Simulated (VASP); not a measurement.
# C (P6_3/mmc) in VASP: notebook, part 2 of 2

VASP 6.6.1. The steps go on from the part before.

### Step 3. Single point, LDA (atoms displaced along a vibrational mode, the cell strained)

Input file INCAR:

```
PREC     = Accurate       # precision mode
ENCUT    = 1300           # plane-wave cutoff, eV
EDIFF    = 1E-6           # SCF threshold, eV
ISMEAR   = 0              # smearing method
SIGMA    = 0.05           # smearing width, eV
LREAL    = F              # projectors in reciprocal space
LASPH    = T              # aspherical terms in the spheres
NELM     = 120            # most SCF steps
ALGO     = Normal         # electronic algorithm
ISIF     = 2              # what is computed and relaxed
LWAVE    = F              # write WAVECAR
LCHARG   = T              # write CHGCAR
GGA      = CA             # functional
LELF     = T              # ELF
LVHAR    = T            
NBANDS   = 26             # bands
GGA_COMPAT= F
```

Input file KPOINTS:

```
Automatic mesh
0
Gamma
  12 12 4
```

Input file POSCAR:

```
C
1.0
    2.5477576841      0.0000000000      0.0000000000
   -1.2738788420      2.2064228771      0.0000000000
    0.0000000000      0.0000000000      7.8306598603
C
8
Direct
    0.0000000000      0.0000000000      0.0870930396
    0.0000000000      0.0000000000      0.5870930396
    0.0000000000      0.0000000000      0.4129069604
    0.0000000000      0.0000000000      0.9129069604
    0.3333333333      0.6666666667      0.1600876728
    0.6666666667      0.3333333333      0.6600876728
    0.3333333333      0.6666666667      0.3399123272
    0.6666666667      0.3333333333      0.8399123272
```

Potentials or basis: VASP PAW LDA potentials, release 64 (C_h).

Command:

```sh
$ cat potpaw_LDA.64/C_h/POTCAR > POTCAR
$ mpirun -np 1 vasp_std > vasp.out
```

OUTCAR:

```text
PREC = Accurate
   ENCUT = 1300
   EDIFF = 1E-6
   ISMEAR = 0
   LREAL = F
   LASPH = T
   NELM = 120
   ISIF = 2
   GGA = CA

 ion  position               nearest neighbor table
   1  0.000  0.000  0.087-   4 1.36
   2  0.000  0.000  0.587-   3 1.36
   3  0.000  0.000  0.413-   2 1.36
   4  0.000  0.000  0.913-   1 1.36
   5  0.333  0.667  0.160-   7 1.41
   6  0.667  0.333  0.660-   8 1.41
   7  0.333  0.667  0.340-   5 1.41
   8  0.667  0.333  0.840-   6 1.41

  LATTYP: Found a hexagonal cell.
 ALAT       =     2.5477576841
 C/A-ratio  =     3.0735496979

  Lattice vectors:

 A1 = (   2.5477576841,   0.0000000000,   0.0000000000)
 A2 = (  -1.2738788420,   2.2064228771,   0.0000000000)
 A3 = (   0.0000000000,   0.0000000000,   7.8306598603)

Analysis of symmetry for initial positions (statically):
=====================================================================
 Subroutine PRICEL returns:
 Original cell was already a primitive cell.

 Routine SETGRP: Setting up the symmetry group for a
 hexagonal supercell.

 Subroutine GETGRP returns: Found 24 space group operations
 (whereof 12 operations were pure point group operations)
 out of a pool of 24 trial point group operations.

The static configuration has the point symmetry D_3d.
 The point group associated with its full space group is D_6h.

Analysis of symmetry for dynamics (positions and initial velocities):
=====================================================================
 Subroutine PRICEL returns:
 Original cell was already a primitive cell.

 Routine SETGRP: Setting up the symmetry group for a
 hexagonal supercell.

 Subroutine GETGRP returns: Found 24 space group operations
 (whereof 12 operations were pure point group operations)
 out of a pool of 24 trial point group operations.

The dynamic configuration has the point symmetry D_3d.
 The point group associated with its full space group is D_6h.

 Subroutine INISYM returns: Found 24 space group operations
 (whereof 12 operations are pure point group operations),
 and found     1 'primitive' translations

----------------------------------------------------------------------------------------

                                     Primitive cell

  volume of cell :      44.0195

  direct lattice vectors                    reciprocal lattice vectors
     2.547757684  0.000000000  0.000000000     0.392502005  0.226611138  0.000000000
    -1.273878842  2.206422877  0.000000000     0.000000000  0.453222277  0.000000000
     0.000000000  0.000000000  7.830659860     0.000000000  0.000000000  0.127703159

  length of vectors
     2.547757684  2.547757684  7.830659860     0.453222277  0.453222277  0.127703159

  position of ions in fractional coordinates (direct lattice)
     0.000000000  0.000000000  0.087093040
     0.000000000  0.000000000  0.587093040
     0.000000000  0.000000000  0.412906960
     0.000000000  0.000000000  0.912906960
     0.333333333  0.666666667  0.160087673
     0.666666667  0.333333333  0.660087673
     0.333333333  0.666666667  0.339912327
     0.666666667  0.333333333  0.839912327

  ion indices of the primitive-cell ions
   primitive index   ion index
                 1           1
                 2           2
[... 39 lines left out ...]
  0.333333  0.000000  0.000000      6.000000
  0.416667  0.000000  0.000000      6.000000
[... 16 lines left out ...]
  0.250000  0.000000  0.250000     12.000000
  0.333333  0.000000  0.250000     12.000000
 [... further k-points ...]
   k-points           NKPTS =     57   k-points in BZ     NKDIM =     57   number of bands    NBANDS=     26
   number of dos      NEDOS =    301   number of ions     NIONS =      8
   total plane-waves  NPLWV =  86400
   dimension x,y,z NGX =    30 NGY =   30 NGZ =   96
   dimension x,y,z NGXF=    60 NGYF=   60 NGZF=  192
   ions per type =               8
   NGX,Y,Z   is equivalent  to a cutoff of  19.58, 19.58, 20.38 a.u.
   NGXF,Y,Z  is equivalent  to a cutoff of  39.15, 39.15, 40.76 a.u.
 SYSTEM =  unknown system
   PREC   = accura    normal or accurate (medium, high low for compatibility)
   ISTART =      0    job   : 0-new  1-cont  2-samecut
   ICHARG =      2    charge: 1-file 2-atom 10-const
   ISPIN  =      1    spin polarized calculation?
   LNONCOLLINEAR =      F non collinear calculations
   LSORBIT =      F    spin-orbit coupling
   LASPH  =      T    aspherical Exc in radial PAW
   ENCUT  = 1300.0 eV  95.55 Ry    9.77 a.u.   7.49  7.49 23.02*2*pi/ulx,y,z
   NELM   =    120;   NELMIN=  2; NELMDL= -5     # of ELM steps
   EDIFF  = 0.1E-05   stopping-criterion for ELM
   LREAL  =      F    real-space projection
   EDIFFG = 0.1E-04   stopping-criterion for IOM
   NSW    =      0    number of steps for IOM
   IBRION =     -1    ionic relax: 0-MD 1-quasi-New 2-CG
   NFREE  =      0    steps in history (QN), initial steepest desc. (CG)
   ISIF   =      2    stress and relaxation
   ISYM   =      2    0-nonsym 1-usesym 2-fastsym
   POTIM  = 0.5000    time-step for ionic-motion
   TEBEG  =    0.0;   TEEND  =   0.0 temperature during run
   PSTRESS=    0.0 pullay stress
   NELECT =      32.0000    total number of electrons
   NUPDOWN=      -1.0000    fix difference up-down
   EMIN   =  10.00;   EMAX   =-10.00  energy-range for DOS
   EFERMI =   0.00;   METHOD = LEGACY
   ISMEAR =     0;   SIGMA  =   0.05  broadening in eV -4-tet -1-fermi 0-gaus
   EFERMI_NEDOS =   21; number of points for ismear=-14 and -15
   IALGO  =     38    algorithm
   IMIX   =      4    mixing-type and parameters
     AMIX     =   0.40;   BMIX     =  1.00
     AMIX_MAG =   1.60;   BMIX_MAG =  1.00
  volume/ion in A,a.u.               =       5.50        37.13
  Fermi-wavevector in a.u.,A,eV,Ry     =   1.472007  2.781689 29.481149  2.166803
  Thomas-Fermi vector in A             =   2.587074
   LORBIT       =      0    0 simple, 1 ext, 2 COOP (PROOUT), +10 PAW based schemes
   GGA     = CA    functional components
   LHFCALC =     F    Hartree Fock is set to
   AEXX    =    0.0000 exact exchange contribution
   IVDW    =     0    specifies the selected vdW correction
   LEPSILON=     F    determine dielectric tensor
   LRPA    =     F    only Hartree local field effects (RPA)
 non-spin polarized calculation
 Gauss-broadening in eV      SIGMA  =   0.05
  energy-cutoff  :     1300.00
  volume of cell :       44.02
 maximum number of plane-waves:      4721
 NGX is ok and might be reduce to    30

 number of electron      31.9999999 magnetization

 Free energy of the ion-electron system (eV)
  ---------------------------------------------------
  ext. energy  EPLUGINS =         0.00000000
  ---------------------------------------------------
  free energy    TOTEN  =       -79.49184650 eV

  energy without entropy =      -79.49184650  energy(sigma->0) =      -79.49184650

 E-fermi :  12.6140     XC(G=0): -13.7837

 val. band max:       12.3022724910   @ k =   0.0000   0.0000   0.0000
 cond. band min:      15.3166936874   @ k =   0.0000   0.0000   0.0000
 fundamental gap:      3.0144211963
 Fermi energy:        12.6139619991

 k-point     1 :       0.0000    0.0000    0.0000
  band No.  band energies     occupation
      1     -10.4666      2.00000
      2      -8.7023      2.00000
      3      -8.4654      2.00000
      4      -3.2216      2.00000
      5      -3.0782      2.00000
      6       4.5955      2.00000
[... 685 lines left out ...]
     25      23.4102      0.00000
     26      24.1533      0.00000

 [... further k-points ...]

------------------------ aborting loop because EDIFF is reached ----------------------------------------

  FORCE on cell =-STRESS in cart. coord.  units (eV):
  Direction    XX          YY          ZZ          XY          YZ          ZX
  --------------------------------------------------------------------------------------
  -------------------------------------------------------------------------------------
  Total       -7.6777159     -7.6777159     26.6665203     -0.0000000      0.0000000      0.0000000
  in kB     -279.4456706   -279.4456706    970.5808073     -0.0000000      0.0000000      0.0000000
  external PRESSURE =     137.2298220 kB  Pullay stress =       0.0000000 kB

 VOLUME and BASIS-vectors are now :
 -----------------------------------------------------------------------------
  energy-cutoff  :     1300.00
  volume of cell :       44.02
      direct lattice vectors                 reciprocal lattice vectors
     2.547757684  0.000000000  0.000000000     0.392502005  0.226611138  0.000000000
    -1.273878842  2.206422877  0.000000000     0.000000000  0.453222277  0.000000000
     0.000000000  0.000000000  7.830659860     0.000000000  0.000000000  0.127703159

 POSITION                                       TOTAL-FORCE (eV/Angst)
 -----------------------------------------------------------------------------------
      0.00000      0.00000      0.68200         0.000000      0.000000      5.712663
      0.00000      0.00000      4.59733         0.000000      0.000000      5.712663
      0.00000      0.00000      3.23333         0.000000     -0.000000     -5.712663
      0.00000      0.00000      7.14866        -0.000000      0.000000     -5.712663
     -0.00000      1.47095      1.25359         0.000000      0.000000     -4.373286
      1.27388      0.73547      5.16892        -0.000000      0.000000     -4.373286
     -0.00000      1.47095      2.66174         0.000000      0.000000      4.373286
      1.27388      0.73547      6.57707        -0.000000     -0.000000      4.373286
 -----------------------------------------------------------------------------------
    total drift:                                0.000000     -0.000000      0.000000

  FREE ENERGIE OF THE ION-ELECTRON SYSTEM (eV)
  ---------------------------------------------------
  free  energy   TOTEN  =       -79.4918464990 eV

  energy  without entropy=      -79.4918464990  energy(sigma->0) =      -79.49184650
```

Run time: 2.3 min. Hardware: 1 thread of Intel Xeon 6975P-C (Granite Rapids), shared host; peak memory 0.32 GiB.

What came out:

```
Free energy            : -79.4918 eV
Pressure               : 13.7 GPa
Largest force          : 5.713 eV/Å
Band gap on the k mesh : 3.01 eV
```

Forces on the atoms (eV/Å):
```
C    0.000  0.000  5.713
C    0.000  0.000  5.713
C    0.000  0.000 -5.713
C    0.000  0.000 -5.713
C    0.000  0.000 -4.373
C    0.000  0.000 -4.373
C    0.000  0.000  4.373
C    0.000  0.000  4.373
```

Caveat: the cell differs from its parent crystal (atoms displaced along a vibrational mode, the cell strained); the stress differs along the axes, from -28 to 97 GPa; forces of over 1 eV/Å act on the atoms, so gaps and moduli don't describe the material at rest.
